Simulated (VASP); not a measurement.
# Pb2S3 in VASP: further runs

Pb2S3 is run at these levels: PBEsol; tasks: single point.

Program: VASP 6.6.1. These are calculated values, not measurements. Logs are shortened: lines on timing, memory, paths and dates and some standing lists are left out, and cuts for length are marked.

### 1 The cell of the first run

The cell holds a slab with vacuum, 5 atoms: a = 4.090 Å, b = 3.788 Å, c = 20.903 Å, α = 90.00°, β = 90.00°, γ = 90.00°.

### 2 Single point, PBEsol

Input file INCAR:

```
SYSTEM = Pb2S3
PREC     = Accurate       ! precision mode
ENCUT    = 400            ! plane-wave cutoff, eV
EDIFF    = 1E-6           ! SCF threshold, eV
ISMEAR   = -1             ! smearing method
SIGMA    = 0.1            ! smearing width, eV
LREAL    = .False.        ! projectors in reciprocal space
LASPH    = .True.         ! aspherical terms in the spheres
NELM     = 120            ! most SCF steps
ALGO     = Normal         ! electronic algorithm
ISIF     = 2              ! what is computed and relaxed
LWAVE    = .False.        ! write WAVECAR
LCHARG   = .False.        ! write CHGCAR
LDIPOL   = .True.       
IDIPOL   = 3            
DIPOL    = 0.5 0.5 0.487
GGA      = PS             ! functional
NBANDS   = 31             ! bands
GGA_COMPAT= .False.      
NELMDL   = -8
```

Input file KPOINTS:

```
regular mesh
0
Gamma
  4 4 1
  0 0 0
```

Input file POSCAR:

```
Pb2S3
1.0
    4.0896980000      0.0000000000      0.0000000000
    0.0000000000      3.7881670000      0.0000000000
    0.0000000000      0.0000000000     20.9029717836
Pb S
2 3
Direct
    0.0000000000      0.0000000000      0.2894325296
    0.5000000000      0.0000000000      0.4588717079
    0.9999995000      0.5000000000      0.4023920383
    0.4999995000      0.5000000000      0.5718312165
    0.4999995000      0.5000000000      0.7105674704
```

Potentials or basis: VASP PAW PBE potentials, release 64 (Pb_d, S).

On the command line:

```bash
$ cat potpaw_PBE.64/Pb_d/POTCAR potpaw_PBE.64/S/POTCAR > POTCAR
$ mpirun -np 1 vasp_std > vasp.out
```

OUTCAR:

```text
SYSTEM = Pb2S3
   PREC = Accurate
   ENCUT = 400
   EDIFF = 1E-6
   ISMEAR = -1
   LREAL = .False.
   LASPH = .True.
   NELM = 120
   ISIF = 2
   GGA = PS
   NELMDL = -8

 ion  position               nearest neighbor table
   1  0.000  0.000  0.289-   3 3.03   3 3.03   2 4.09   2 4.09
   2  0.500  0.000  0.459-   3 3.03   3 3.03   4 3.03   4 3.03   3 3.03   3 3.03   1 4.09   1 4.09

   3  1.000  0.500  0.402-   2 3.03   2 3.03   2 3.03   2 3.03   1 3.03   1 3.03
   4  0.500  0.500  0.572-   2 3.03   2 3.03
   5  0.500  0.500  0.711-

  LATTYP: Found a simple orthorhombic cell.
 ALAT       =     3.7881670000
 B/A-ratio  =     1.0795981275
 C/A-ratio  =     5.5179647000

  Lattice vectors:

 A1 = (   0.0000000000,  -3.7881670000,   0.0000000000)
 A2 = (   4.0896980000,   0.0000000000,   0.0000000000)
 A3 = (   0.0000000000,   0.0000000000,  20.9029717836)

Analysis of symmetry for initial positions (statically):
=====================================================================
 Subroutine PRICEL returns:
 Original cell was already a primitive cell.

 Routine SETGRP: Setting up the symmetry group for a
 simple orthorhombic supercell.

 Subroutine GETGRP returns: Found  4 space group operations
 (whereof  4 operations were pure point group operations)
 out of a pool of  8 trial point group operations.

The static configuration has the point symmetry C_2v.

Analysis of symmetry for dynamics (positions and initial velocities):
=====================================================================
 Subroutine PRICEL returns:
 Original cell was already a primitive cell.

 Routine SETGRP: Setting up the symmetry group for a
 simple orthorhombic supercell.

 Subroutine GETGRP returns: Found  4 space group operations
 (whereof  4 operations were pure point group operations)
 out of a pool of  8 trial point group operations.

The dynamic configuration has the point symmetry C_2v.

 Subroutine INISYM returns: Found  4 space group operations
 (whereof  4 operations are pure point group operations),
 and found     1 'primitive' translations

----------------------------------------------------------------------------------------

                                     Primitive cell

  volume of cell :     323.8384

  direct lattice vectors                    reciprocal lattice vectors
     4.089698000  0.000000000  0.000000000     0.244516832  0.000000000  0.000000000
     0.000000000  3.788167000  0.000000000     0.000000000  0.263979914  0.000000000
     0.000000000  0.000000000 20.902971784     0.000000000  0.000000000  0.047840088
[... 82 lines left out ...]
   POTIM  = 0.5000    time-step for ionic-motion
   TEBEG  =    0.0;   TEEND  =   0.0 temperature during run
   PSTRESS=    0.0 pullay stress
   NELECT =      46.0000    total number of electrons
   NUPDOWN=      -1.0000    fix difference up-down
   EMIN   =  10.00;   EMAX   =-10.00  energy-range for DOS
   EFERMI =   0.00;   METHOD = LEGACY
   ISMEAR =    -1;   SIGMA  =   0.10  broadening in eV -4-tet -1-fermi 0-gaus
   EFERMI_NEDOS =   21; number of points for ismear=-14 and -15
   IALGO  =     38    algorithm
   IMIX   =      4    mixing-type and parameters
     AMIX     =   0.40;   BMIX     =  1.00
     AMIX_MAG =   1.60;   BMIX_MAG =  1.00
  volume/ion in A,a.u.               =      64.77       437.07
  Fermi-wavevector in a.u.,A,eV,Ry     =   0.854184  1.614173  9.927217  0.729630
  Thomas-Fermi vector in A             =   1.970741
   LORBIT       =      0    0 simple, 1 ext, 2 COOP (PROOUT), +10 PAW based schemes
   GGA     = PS    functional components
   LHFCALC =     F    Hartree Fock is set to
   AEXX    =    0.0000 exact exchange contribution
   IVDW    =     0    specifies the selected vdW correction
   LEPSILON=     F    determine dielectric tensor
   LRPA    =     F    only Hartree local field effects (RPA)
 non-spin polarized calculation
  energy-cutoff  :      400.00
  volume of cell :      323.84
 maximum number of plane-waves:      5912
 NGX is ok and might be reduce to    28

 number of electron      45.9999988 magnetization

 dipolmoment           0.000000      0.000000      0.276358 electrons x Angstroem

 Free energy of the ion-electron system (eV)
  ---------------------------------------------------
  ext. energy  EPLUGINS =         0.00000000
  ---------------------------------------------------
  free energy    TOTEN  =       -17.01610319 eV

  energy without entropy =      -16.78756279  energy(sigma->0) =      -16.90183299

 E-fermi :  -1.0640     XC(G=0):  -5.0178

 val. band max:       -1.0840394336   @ k =   0.2500   0.2500   0.0000
 cond. band min:      -1.0521914592   @ k =   0.0000   0.0000   0.0000
 fundamental gap:      0.0318479744
 Fermi energy:        -1.0639725208

 k-point     1 :       0.0000    0.0000    0.0000
  band No.  band energies     occupation
      1     -18.5771      2.00000
      2     -18.5066      2.00000
      3     -18.5042      2.00000
      4     -18.4784      2.00000
      5     -18.4259      2.00000
      6     -18.0195      2.00000
[... 295 lines left out ...]
     30       2.4641      0.00000
     31       3.3300      0.00000

------------------------ aborting loop because EDIFF is reached ----------------------------------------

 vacuum level on the upper side and lower side of the slab       (xc-potential included)         1.378        -1.793

  FORCE on cell =-STRESS in cart. coord.  units (eV):
  Direction    XX          YY          ZZ          XY          YZ          ZX
  --------------------------------------------------------------------------------------
  -------------------------------------------------------------------------------------
  Total       -3.2899549     -5.6703629    -12.7375101      0.0000000      0.0000000      0.0000000
  in kB      -16.2769166    -28.0538874    -63.0183072      0.0000000      0.0000000      0.0000000
  external PRESSURE =     -35.7830371 kB  Pullay stress =       0.0000000 kB

 VOLUME and BASIS-vectors are now :
 -----------------------------------------------------------------------------
  energy-cutoff  :      400.00
  volume of cell :      323.84
      direct lattice vectors                 reciprocal lattice vectors
     4.089698000  0.000000000  0.000000000     0.244516832  0.000000000  0.000000000
     0.000000000  3.788167000  0.000000000     0.000000000  0.263979914  0.000000000
     0.000000000  0.000000000 20.902971784     0.000000000  0.000000000  0.047840088

 POSITION                                       TOTAL-FORCE (eV/Angst)
 -----------------------------------------------------------------------------------
      0.00000      0.00000      6.05000         0.000000      0.000000      1.131953
      2.04485      0.00000      9.59178         0.000000      0.000000      1.170892
      4.08970      1.89408      8.41119         0.000000      0.000000     -0.909905
      2.04485      1.89408     11.95297         0.000000      0.000000      0.845994
      2.04485      1.89408     14.85297         0.000000      0.000000     -2.238934
 -----------------------------------------------------------------------------------
    total drift:                                0.003668      0.000000     -0.000144

  FREE ENERGIE OF THE ION-ELECTRON SYSTEM (eV)
  ---------------------------------------------------
  free  energy   TOTEN  =       -17.0161031885 eV

  energy  without entropy=      -16.7875627872  energy(sigma->0) =      -16.90183299

 vacuum level on the upper side and lower side of the slab         5.107         1.834
```

Run time: 2.8 min. Hardware: 1 thread of Intel Xeon 8481C, shared host; peak memory 0.33 GiB.

Results:

- Free energy: -17.0161 eV
- Largest force: 2.239 eV/Å
- Band gap on the k mesh: zero (bands 23 and 24 overlap by 0.69 eV)

Forces in eV/Å, atoms in the order of the input:
```
Pb   0.000  0.000  1.132
Pb   0.000  0.000  1.171
S    0.000  0.000 -0.910
S    0.000  0.000  0.846
S    0.000  0.000 -2.239
```

Levels at points of the mesh, in eV from the Fermi level:
```tsv
k point	band 20	band 21	band 22	band 23	band 24	band 25	band 26	band 27
(0.00, 0.00, 0.00)	-0.34	-0.17	0.01	0.24	0.50	0.95	2.22	2.37
(0.50, 0.00, 0.00)	-1.51	-0.86	-0.79	-0.12	0.57	0.73	0.73	3.00
(0.00, 0.50, 0.00)	-1.46	-0.86	-0.71	-0.08	0.39	0.45	1.58	2.41
(0.50, 0.50, 0.00)	-1.90	-1.13	-0.96	-0.52	-0.45	0.34	0.38	0.96
```

Caveat: the k points lie up to 0.41 Å⁻¹ apart, too coarse for converged energies and pressures of a metal; the PAW data sets were made with another functional, which shifts forces and pressure a little; spin-orbit coupling is left out, which moves the levels of the heavy elements.

### 3 Single point, PBEsol

Input file INCAR:

```
ALGO = Normal
DIPOL = 0.5 0.5 0.477
EDIFF = 1E-6
ENCUT = 400
GGA = PS
GGA_COMPAT = F
IDIPOL = 3
ISIF = 2
ISMEAR = -1
LASPH = T
LCHARG = F
LDIPOL = T
LREAL = F
LWAVE = F
NBANDS = 31
NELM = 120
NELMDL = -8
PREC = Accurate
SIGMA = 0.1
```

Input file KPOINTS:

```
k-points
0
Gamma
  4 4 1
```

Input file POSCAR:

```
Pb2S3
1.0
    4.0896980000      0.0000000000      0.0000000000
    0.0000000000      3.7881670000      0.0000000000
    0.0000000000      0.0000000000     20.9029717836
Pb S
2 3
Direct
    0.0000000000      0.0000000000      0.2726884990
    0.5000000000      0.0000000000      0.4421276772
    0.9999995000      0.5000000000      0.3856480076
    0.4999995000      0.5000000000      0.5550871859
    0.4999995000      0.5000000000      0.7273115010
```

Potentials or basis: VASP PAW PBE potentials, release 64 (Pb_d, S).

On the command line:

```bash
$ cat potpaw_PBE.64/Pb_d/POTCAR potpaw_PBE.64/S/POTCAR > POTCAR
$ mpirun -np 1 vasp_std > vasp.out
```

Wall time 2.2 min (1 thread of Intel Xeon (Emerald Rapids), shared host); peak memory 0.33 GiB.

The run converged. Its results:

- Free energy: -16.2255 eV
- Largest force: 1.308 eV/Å
- Band gap on the k mesh: zero (bands 23 and 24 overlap by 0.72 eV)

Forces on the atoms (eV/Å):
```
Pb   0.000  0.000  1.294
Pb   0.000  0.000  1.308
S    0.000  0.000 -1.217
S    0.000  0.000 -0.924
S    0.000  0.000 -0.460
```

Levels at points of the mesh, in eV from the Fermi level:
```csv
k point,band 18,band 19,band 20,band 21,band 22,band 23,band 24,band 25,band 26,band 27
"(0.00, 0.00, 0.00)",-2.15,-1.36,-0.24,-0.06,0.03,0.25,0.60,0.97,2.21,2.38
"(0.50, 0.00, 0.00)",-1.63,-1.36,-1.23,-0.80,-0.45,0.08,0.35,0.69,0.80,3.09
"(0.00, 0.50, 0.00)",-1.67,-1.62,-1.11,-0.92,-0.37,0.13,0.22,0.45,1.62,2.50
"(0.50, 0.50, 0.00)",-3.09,-1.75,-1.01,-0.83,-0.79,-0.56,-0.46,0.13,0.40,1.04
```

Caveat: the k points lie up to 0.41 Å⁻¹ apart, too coarse for converged energies and pressures of a metal; the PAW data sets were made with another functional, which shifts forces and pressure a little; spin-orbit coupling is left out, which moves the levels of the heavy elements.

The gap in the log of VASP goes by the Fermi energy; the results here count the filled bands.